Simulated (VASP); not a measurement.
# EuNi3 in VASP: further runs, part 2 of 2

VASP 6.6.1.

**3. Single point, PBEsol, collinear spin**

This run uses another cell than the first one, of 13.79 Å³/atom.

INCAR reads:

```
SYSTEM = EuNi3
PREC = Accurate
ENCUT = 520
EDIFF = 1E-7
ISMEAR = 0
SIGMA = 0.05
LREAL = .False.
LASPH = .True.
NELM = 150
ALGO = Normal
ISIF = 2
LWAVE = .False.
LCHARG = .False.
ISPIN = 2
MAGMOM = 6.91 -0.26 -0.26 -0.26
LORBIT = 11
LMAXMIX = 6
GGA = PS
NBANDS = 36
```

KPOINTS reads:

```
regular mesh
0
Gamma
  8 8 8
  0 0 0
```

POSCAR reads:

```
EuNi3
1.0
    3.8196107562      0.0000000000      0.0000000000
    0.0000000000      3.8196107562      0.0000000000
    0.0000000000      0.0000000000      3.7814146486
Eu Ni
1 3
Direct
    0.0000000000      0.0000000000      0.0000000000
    0.0000000000      0.5000000000      0.5000000000
    0.5000000000      0.5000000000      0.0000000000
    0.5000000000      0.0000000000      0.5000000000
```

Potentials or basis: VASP PAW PBE potentials, release 64 (Eu, Ni).

On the command line:

```bash
> cat potpaw_PBE.64/Eu/POTCAR potpaw_PBE.64/Ni/POTCAR > POTCAR
> mpirun -np 1 vasp_std > vasp.out
```

OUTCAR:

```text
SYSTEM = EuNi3
   PREC = Accurate
   ENCUT = 520
   EDIFF = 1E-7
   ISMEAR = 0
   LREAL = .False.
   LASPH = .True.
   NELM = 150
   ISIF = 2
   ISPIN = 2
   LORBIT = 11
   GGA = PS

 ion  position               nearest neighbor table
   1  0.000  0.000  0.000-   2 2.69   4 2.69   2 2.69   4 2.69   2 2.69   2 2.69   4 2.69   4 2.69
                             3 2.70   3 2.70   3 2.70   3 2.70
   2  0.000  0.500  0.500-   1 2.69   3 2.69   1 2.69   3 2.69   1 2.69   1 2.69   3 2.69   3 2.69
                             4 2.70   4 2.70   4 2.70   4 2.70
   3  0.500  0.500  0.000-   2 2.69   4 2.69   2 2.69   4 2.69   4 2.69   4 2.69   2 2.69   2 2.69
                             1 2.70   1 2.70   1 2.70   1 2.70
   4  0.500  0.000  0.500-   1 2.69   3 2.69   1 2.69   3 2.69   3 2.69   3 2.69   1 2.69   1 2.69
                             2 2.70   2 2.70   2 2.70   2 2.70

  LATTYP: Found a simple tetragonal cell.
 ALAT       =     3.8196107562
 C/A-ratio  =     0.9900000000

  Lattice vectors:

 A1 = (   3.8196107562,   0.0000000000,   0.0000000000)
 A2 = (   0.0000000000,   3.8196107562,   0.0000000000)
 A3 = (   0.0000000000,   0.0000000000,   3.7814146486)

Analysis of symmetry for initial positions (statically):
=====================================================================
 Subroutine PRICEL returns:
 Original cell was already a primitive cell.

 Routine SETGRP: Setting up the symmetry group for a
 simple tetragonal supercell.

 Subroutine GETGRP returns: Found 16 space group operations
 (whereof 16 operations were pure point group operations)
 out of a pool of 16 trial point group operations.

The static configuration has the point symmetry D_4h.

Analysis of symmetry for dynamics (positions and initial velocities):
=====================================================================
 Subroutine PRICEL returns:
 Original cell was already a primitive cell.

 Routine SETGRP: Setting up the symmetry group for a
 simple tetragonal supercell.
[... 174 lines left out ...]
 cond. band min:       6.9201003965   @ k =   0.2500   0.2500   0.3750
 fundamental gap:      0.0019666192
 Fermi energy:         6.9199264082

 spin component 1

 k-point     1 :       0.0000    0.0000    0.0000
  band No.  band energies     occupation
      1     -33.7388      1.00000
      2     -12.4090      1.00000
      3     -12.4090      1.00000
      4     -12.3981      1.00000
      5      -0.0914      1.00000
      6       2.9313      1.00000
[... 901 lines left out ...]
     34      15.2597      0.00000
     35      15.6523      0.00000

 [... further k-points ...]

 spin component 2

 k-point     1 :       0.0000    0.0000    0.0000
  band No.  band energies     occupation
      1     -30.8955      1.00000
      2     -10.3615      1.00000
      3     -10.3615      1.00000
      4     -10.3473      1.00000
      5       0.1286      1.00000
      6       3.0249      1.00000
[... 901 lines left out ...]
     34      15.6105      0.00000
     35      16.2137      0.00000

 [... further k-points ...]

 [bands above 35 left out]

------------------------ aborting loop because EDIFF is reached ----------------------------------------

  FORCE on cell =-STRESS in cart. coord.  units (eV):
  Direction    XX          YY          ZZ          XY          YZ          ZX
  --------------------------------------------------------------------------------------
  -------------------------------------------------------------------------------------
  Total        0.4833032      0.4833032      0.7098481      0.0000000     -0.0000000      0.0000000
  in kB       14.0358193     14.0358193     20.6150063      0.0000000     -0.0000000      0.0000000
  external PRESSURE =      16.2288816 kB  Pullay stress =       0.0000000 kB

 VOLUME and BASIS-vectors are now :
 -----------------------------------------------------------------------------
  energy-cutoff  :      520.00
  volume of cell :       55.17
      direct lattice vectors                 reciprocal lattice vectors
     3.819610756  0.000000000  0.000000000     0.261806782  0.000000000  0.000000000
     0.000000000  3.819610756  0.000000000     0.000000000  0.261806782  0.000000000
     0.000000000  0.000000000  3.781414649     0.000000000  0.000000000  0.264451295

 POSITION                                       TOTAL-FORCE (eV/Angst)
 -----------------------------------------------------------------------------------
      0.00000      0.00000      0.00000         0.000000      0.000000      0.000000
      0.00000      1.90981      1.89071         0.000000      0.000000      0.000000
      1.90981      1.90981      0.00000         0.000000      0.000000      0.000000
      1.90981      0.00000      1.89071         0.000000      0.000000      0.000000
 -----------------------------------------------------------------------------------
    total drift:                                0.000000      0.000000      0.000000

  FREE ENERGIE OF THE ION-ELECTRON SYSTEM (eV)
  ---------------------------------------------------
  free  energy   TOTEN  =       -29.8126533136 eV

  energy  without entropy=      -29.7986255694  energy(sigma->0) =      -29.80563944

 total charge

# of ion       s       p       d       f       tot
--------------------------------------------------
    1        2.105   5.682   0.832   6.356  14.975
    2        0.495   0.357   8.417   0.000   9.268
    3        0.494   0.357   8.411   0.000   9.261
    4        0.495   0.357   8.417   0.000   9.268
--------------------------------------------------
tot          3.589   6.752  26.076   6.356  42.773

 magnetization (x)

# of ion       s       p       d       f       tot
--------------------------------------------------
    1        0.003  -0.065   0.138   6.189   6.265
    2        0.006   0.018  -0.245   0.000  -0.221
    3        0.005   0.017  -0.259   0.000  -0.236
    4        0.006   0.018  -0.245   0.000  -0.221
--------------------------------------------------
tot          0.020  -0.012  -0.610   6.189   5.587
```

OSZICAR:

```text
N       E                     dE             d eps       ncg     rms          rms(c)
DAV:   1     0.300869293898E+03    0.30087E+03   -0.18346E+04 14468   0.546E+03
DAV:   2     0.240370160911E+02   -0.27683E+03   -0.24308E+03 12644   0.449E+02
DAV:   3    -0.274663136154E+02   -0.51503E+02   -0.47570E+02 12904   0.172E+02
DAV:   4    -0.331847100425E+02   -0.57184E+01   -0.55883E+01 19396   0.532E+01
[... 18 lines left out ...]
DAV:  23    -0.298126570107E+02    0.17273E-04   -0.76632E-05 19352   0.112E-01    0.223E-01
DAV:  24    -0.298126529283E+02    0.40824E-05   -0.26127E-05 20404   0.113E-01    0.455E-02
DAV:  25    -0.298126532390E+02   -0.31071E-06   -0.46341E-06 20004   0.376E-02    0.442E-02
DAV:  26    -0.298126532336E+02    0.53815E-08   -0.10829E-06 15796   0.186E-02    0.379E-02
DAV:  27    -0.298126533136E+02   -0.80016E-07   -0.46229E-07 11364   0.208E-02
   1 F= -.29812653E+02 E0= -.29805639E+02  d E =-.140277E-01  mag=     5.8454
```

Wall time 7.2 min (1 thread of AMD EPYC 9R45 (Zen 5), shared host); peak memory 0.33 GiB.

Results:

```yaml
Free_energy: -29.8127 eV
Pressure: 1.6 GPa
Net_moment: 5.85 μB per cell
Site_moments: Eu +6.26; Ni -0.22, -0.24 (each value once) μB
Valence_electrons_inside_the_program's_atomic_spheres: Eu 14.97; Ni 9.27, 9.26 (each value once)
```

Stress tensor (GPa, compression positive):
```
1.40 0.00 0.00
0.00 1.40 0.00
0.00 0.00 2.06
```

Caveat: the PAW data sets were made with another functional, which shifts forces and pressure a little; spin-orbit coupling is left out, which moves the levels of the heavy elements; semilocal functionals describe open f shells poorly, which spoils levels, moments and volumes.
